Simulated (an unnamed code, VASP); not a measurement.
# InP: VASP beside the unnamed code

```
CELL_PARAMETERS angstrom
4.21440 0.00000 0.00000
0.00000 4.21440 0.00000
0.00000 0.00000 25.43012
ATOMIC_POSITIONS crystal
P 0.00000 0.50000 0.29510
P 0.50000 0.00000 0.41251
P 0.00000 0.50000 0.52918
P 0.50000 0.00000 0.64643
In 0.50000 0.50000 0.35124
In 0.00000 0.00000 0.46931
In 0.50000 0.50000 0.58705
In 0.00000 0.00000 0.70918
```

Alike in both runs: functional PBE; k mesh 8 × 8 × 1; occupations gaussian, width 0.05 eV; no spin polarisation.

The unnamed code relaxed the structure, and its values are those at the end. VASP's run is a single point on that final structure, the one shown.

|  | VASP | unnamed code |
| --- | --- | --- |
| version | VASP 6.6.1 | unnamed code |
| potentials or method | VASP PAW PBE potentials, release 64 (P, In_d) | scalar-relativistic, plane waves, PAW |
| plane-wave cutoff (eV) | 520 | 420 |
| valence electrons in the cell | 72 | 72 |

The unnamed code gave:

```
gap on the k mesh at the Fermi level (eV)  : none
rms of the force components (eV/Å)         : 0.005
work function, face that differs most (eV) : 4.50
```

**Question.** Estimate VASP's values.

**Answer.** gap on the k mesh at the Fermi level (eV): none; rms of the force components (eV/Å): 0.005; work function, face that differs most (eV): 4.49.

A gap of «none» marks a metal or a gap that the smearing closes. The unnamed code's warnings: xc potential rough in thin density.

Run times:

- unnamed code: 173 s of wall time on 1 thread of a virtual AMD Turin (Zen 5), started by `dft run input.yaml --threads 1 --pin off --max-ram 2560MiB --backend cpu --events-out ev --progress --plain --runs-dir out`.

Each time is that of a single run on a host shared with other jobs, which can slow it. The unnamed code's time covers its whole relaxation, of 4 steps. The unnamed code was a development build.
